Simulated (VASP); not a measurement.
# NaI (Fm-3m) in VASP: G0W0 quasiparticle levels with PBE

Aim: the G0W0 quasiparticle levels of NaI with PBE.

Program: VASP 6.6.1. These are calculated values, not measurements. Logs are shortened: lines on timing, memory, paths and dates and some standing lists are left out, and cuts for length are marked.

### Step 1. The cell of the first run

It takes space group Fm-3m (No. 225, cubic). The conventional cell has a = 6.459 Å, b = 6.459 Å, c = 6.459 Å, α = 90.00°, β = 90.00°, γ = 90.00°. Within 4.2 Å of Na (site symmetry m-3m) lie 6 I at 3.23 Å. I (site symmetry m-3m) has 6 Na at 3.23 Å within 4.2 Å.

### Step 2. G0W0 quasiparticle levels, PBE

POSCAR

```
NaI
1.0
    0.0000000000      3.2296283248      3.2296283248
    3.2296283248      0.0000000000      3.2296283248
    3.2296283248      3.2296283248      0.0000000000
Na I
1 1
Direct
    0.0000000000      0.0000000000      0.0000000000
    0.5000000000      0.5000000000      0.5000000000
```

INCAR.step1

```
SYSTEM = NaI
ALGO = Normal ; EDIFF = 1E-8
ENCUT = 500 ; GGA = PE
ISMEAR = 0 ; LASPH = .True.
LCHARG = .False. ; LREAL = .False.
LWAVE = .True. ; NELM = 100
PREC = Accurate ; SIGMA = 0.01
```

INCAR.step2

```
SYSTEM = NaI
ALGO = Exact ; EDIFF = 1E-8
ENCUT = 500 ; GGA = PE
ISMEAR = 0 ; ISTART = 1
LASPH = .True. ; LCHARG = .False.
LOPTICS = .True. ; LREAL = .False.
LWAVE = .True. ; NBANDS = 97
NELM = 1 ; PREC = Accurate
SIGMA = 0.01
```

INCAR.step3

```
SYSTEM = NaI
ALGO = EVGW0 ; EDIFF = 1E-8
ENCUT = 500 ; ENCUTGW = 150.0
GGA = PE ; ISMEAR = 0
ISTART = 1 ; LASPH = .True.
LCHARG = .False. ; LREAL = .False.
LWAVE = .False. ; NBANDS = 97
NBANDSGW = 16 ; NELMGW = 1
NOMEGA = 48 ; PREC = Accurate
PRECFOCK = Fast ; SIGMA = 0.01
```

KPOINTS

```
k-points
0
Gamma
  4 4 4
  0 0 0
```

Potentials or basis: VASP PAW PBE potentials, release 64 (Na_sv_GW, I_GW).

Command:

```sh
$ cat potpaw_PBE.64/Na_sv_GW/POTCAR potpaw_PBE.64/I_GW/POTCAR > POTCAR
$ cp INCAR.step1 INCAR
$ mpirun -np 1 vasp_std > vasp.out
$ cp INCAR.step2 INCAR
$ mpirun -np 1 vasp_std > vasp.out
$ cp INCAR.step3 INCAR
$ mpirun -np 1 vasp_std > vasp.out
```

OUTCAR:

```text
SYSTEM = NaI
   EDIFF = 1E-8
   ENCUT = 500
   ENCUTGW = 150.0
   GGA = PE
   ISMEAR = 0
   ISTART = 1
   LASPH = .True.
   LREAL = .False.
   NELMGW = 1
   PREC = Accurate
   PRECFOCK = Fast

 ion  position               nearest neighbor table
   1  0.000  0.000  0.000-
   2  0.500  0.500  0.500-

  LATTYP: Found a face centered cubic cell.
 ALAT       =     6.4592566496

  Lattice vectors:

 A1 = (   0.0000000000,   3.2296283248,   3.2296283248)
 A2 = (   3.2296283248,   0.0000000000,   3.2296283248)
 A3 = (   3.2296283248,   3.2296283248,   0.0000000000)

Analysis of symmetry for initial positions (statically):
=====================================================================
 Subroutine PRICEL returns:
 Original cell was already a primitive cell.

 Routine SETGRP: Setting up the symmetry group for a
 face centered cubic supercell.

 Subroutine GETGRP returns: Found 48 space group operations
 (whereof 48 operations were pure point group operations)
 out of a pool of 48 trial point group operations.

The static configuration has the point symmetry O_h .

Analysis of symmetry for dynamics (positions and initial velocities):
=====================================================================
 Subroutine PRICEL returns:
 Original cell was already a primitive cell.

 Routine SETGRP: Setting up the symmetry group for a
 face centered cubic supercell.

 Subroutine GETGRP returns: Found 48 space group operations
 (whereof 48 operations were pure point group operations)
 out of a pool of 48 trial point group operations.

The dynamic configuration has the point symmetry O_h .

 Subroutine INISYM returns: Found 48 space group operations
 (whereof 48 operations are pure point group operations),
 and found     1 'primitive' translations

----------------------------------------------------------------------------------------

                                     Primitive cell

  volume of cell :      67.3733

  direct lattice vectors                    reciprocal lattice vectors
[... 44 lines left out ...]
  0.000000  0.000000  0.000000      1.000000
  0.250000  0.000000  0.000000      8.000000
  0.500000  0.000000  0.000000      4.000000
  0.250000  0.250000  0.000000      6.000000
  0.500000  0.250000  0.000000     24.000000
 -0.250000  0.250000  0.000000     12.000000
  0.500000  0.500000  0.000000      3.000000
 -0.250000  0.500000  0.250000      6.000000
   k-points           NKPTS =      8   k-points in BZ     NKDIM =     64   number of bands    NBANDS=     97
   number of dos      NEDOS =    301   number of ions     NIONS =      2
   total plane-waves  NPLWV =  46656
   dimension x,y,z NGX =    36 NGY =   36 NGZ =   36
   dimension x,y,z NGXF=    72 NGYF=   72 NGZF=   72
   ions per type =               1   1
   NGX,Y,Z   is equivalent  to a cutoff of  13.10, 13.10, 13.10 a.u.
   NGXF,Y,Z  is equivalent  to a cutoff of  26.21, 26.21, 26.21 a.u.
 SYSTEM =  NaI
   PREC   = accura    normal or accurate (medium, high low for compatibility)
   ISTART =      1    job   : 0-new  1-cont  2-samecut
   ICHARG =      0    charge: 1-file 2-atom 10-const
   ISPIN  =      1    spin polarized calculation?
   LNONCOLLINEAR =      F non collinear calculations
   LSORBIT =      F    spin-orbit coupling
   LASPH  =      T    aspherical Exc in radial PAW
   ENCUT  =  500.0 eV  36.75 Ry    6.06 a.u.   8.33  8.33  8.33*2*pi/ulx,y,z
   NELM   =     60;   NELMIN=  2; NELMDL=  0     # of ELM steps
   EDIFF  = 0.1E-07   stopping-criterion for ELM
   LREAL  =      F    real-space projection
   EDIFFG = 0.1E-06   stopping-criterion for IOM
   NSW    =      0    number of steps for IOM
   IBRION =     -1    ionic relax: 0-MD 1-quasi-New 2-CG
   NFREE  =      0    steps in history (QN), initial steepest desc. (CG)
   ISIF   =      0    stress and relaxation
   ISYM   =      3    0-nonsym 1-usesym 2-fastsym
   POTIM  = 0.5000    time-step for ionic-motion
   TEBEG  =    0.0;   TEEND  =   0.0 temperature during run
   PSTRESS=    0.0 pullay stress
   NELECT =      16.0000    total number of electrons
   NUPDOWN=      -1.0000    fix difference up-down
   EMIN   =  10.00;   EMAX   =-10.00  energy-range for DOS
   EFERMI =   0.00;   METHOD = LEGACY
   ISMEAR =     0;   SIGMA  =   0.01  broadening in eV -4-tet -1-fermi 0-gaus
   EFERMI_NEDOS =   21; number of points for ismear=-14 and -15
   IALGO  =     38    algorithm
   IMIX   =      4    mixing-type and parameters
     AMIX     =   0.40;   BMIX     =  1.00
     AMIX_MAG =   1.60;   BMIX_MAG =  1.00
  volume/ion in A,a.u.               =      33.69       227.33
  Fermi-wavevector in a.u.,A,eV,Ry     =   1.013800  1.915804 13.983938  1.027790
  Thomas-Fermi vector in A             =   2.146990
   LORBIT       =      0    0 simple, 1 ext, 2 COOP (PROOUT), +10 PAW based schemes
   GGA     = PE    functional components
   LHFCALC =     T    Hartree Fock is set to
   PRECFOCK=fast      Normal, Fast or Accurate (Low or Medium for compatibility)
   ENCUT4O =  -1.0   cutoff for four orbital integrals eV
   NKREDX  =     1    reduce k-point grid by
   NKREDY  =     1    reduce k-point grid by
   NKREDZ  =     1    reduce k-point grid by
   AEXX    =    1.0000 exact exchange contribution
   HFSCREEN=    0.0000 screening length (either q_TF or 0.3 A-1)
   HFSCREENC=   0.0000 screening length for correlation (either q_TF or 0.3 A-1)
   ENCUTFOCK=  -1.0 apply spherical cutoff to Coloumb kernel
   IVDW    =     0    specifies the selected vdW correction
   LEPSILON=     F    determine dielectric tensor
   LRPA    =     F    only Hartree local field effects (RPA)
   LRPAFORCE           =     F    calculate RPA forces
   ENCUTGW             = 150.0    cutoff for response function in eV
   ENCUTGWSOFT         = 120.0    soft cutoff for Coulomb kernel in GW response function in eV
   ENCUTLF             =  -1.0    cutoff for local field effects
   NELMGW              =     1    number of iterations in solving QP/BSE equation
   NELMHF              =     1    number of iterations in the inner HF iteration
   NKREDLFX            =     1    NKREDLFY  =   1   NKREDLFZ  =   1
 non-spin polarized calculation
 Gauss-broadening in eV      SIGMA  =   0.01
  energy-cutoff  :      500.00
  volume of cell :       67.37
 maximum number of plane-waves:      1724
 NGX is ok and might be reduce to    36
  NGX = 18; NGY = 18; NGZ = 18
   NGX = 17   NGY = 17   NGZ = 17
 maximum number of plane-waves:       290

 QP shifts <psi_nk| G(iteration)W_0 |psi_nk>: iteration 1
 for sc-GW calculations column KS-energies equals QP-energies in previous step
 and V_xc(KS)=  KS-energies - (<T + V_ion + V_H > + <T+V_H+V_ion>^1  + <V_x>^1)

 k-point   1 :       0.0000    0.0000    0.0000
  band No.  KS-energies  QP-energies   sigma(KS)   V_xc(KS)     V^pw_x(r,r')   Z            occupation Imag(sigma)

      1     -49.6701     -58.5919     -41.3495     -29.2787     -49.1331       0.7391       2.0000       0.6165
      2     -21.6086     -26.8848     -35.0783     -28.3130     -41.3430       0.7799       2.0000       0.3599
      3     -21.6086     -26.8848     -35.0783     -28.3130     -41.3430       0.7799       2.0000       0.3599
      4     -21.6086     -26.8848     -35.0783     -28.3130     -41.3430       0.7799       2.0000       0.3599
      5     -10.2061     -11.4773     -13.6750     -11.9506     -18.9307       0.7372       2.0000       1.6347
      6       0.8259      -0.4957     -12.9713     -11.3010     -14.3158       0.7912       2.0000       0.2051
[... 135 lines left out ...]
      2     -21.6112     -26.7778     -35.0662     -28.3023     -41.3298       0.7639       2.0000       0.3614
      3     -21.6112     -26.7778     -35.0662     -28.3023     -41.3298       0.7639       2.0000       0.3614
      4     -21.6112     -26.7778     -35.0662     -28.3023     -41.3298       0.7639       2.0000       0.3614
      5      -9.8002     -11.0105     -13.9470     -12.3480     -19.0751       0.7569       2.0000       1.5253
      6      -0.5959      -2.1060     -12.0423     -10.1070     -13.6846       0.7803       2.0000       0.2668
[... 8 lines left out ...]
     15      13.6368      14.7541      -6.9452      -8.3355      -2.9730       0.8036       0.0000      -0.5112
     16      14.3851      15.5369      -7.6428      -9.0879      -3.5834       0.7970       0.0000      -0.5292
```

OUTCAR.step1:

```text
SYSTEM = NaI
   EDIFF = 1E-8
   ENCUT = 500
   GGA = PE
   ISMEAR = 0
   LASPH = .True.
   LREAL = .False.
[... 322 lines left out ...]
      0.00000      0.00000      0.00000         0.000000     -0.000000      0.000000
      3.22963      3.22963      3.22963        -0.000000      0.000000      0.000000
 -----------------------------------------------------------------------------------
    total drift:                                0.000000      0.000000      0.000000

  FREE ENERGIE OF THE ION-ELECTRON SYSTEM (eV)
  ---------------------------------------------------
  free  energy   TOTEN  =        -7.4617510692 eV

  energy  without entropy=       -7.4617510692  energy(sigma->0) =       -7.46175107
```

Wall time 3.3 min (1 thread of AMD EPYC 9R45 (Zen 5), shared host); peak memory 0.77 GiB.

Results:

```yaml
Quasiparticle_gap: 5.72 eV
Least_direct_quasiparticle_gap: 5.72 eV
Band_gap_of_the_starting_levels_on_the_mesh: 3.65 eV
Least_direct_gap_of_the_starting_levels_on_the_mesh: 3.65 eV
```

Caveat: the k points lie up to 0.42 Å⁻¹ apart; bands, screening cutoff and mesh are small and nothing is extrapolated, so the quasiparticle values aren't converged; spin-orbit coupling is left out, which moves the levels of the heavy elements.
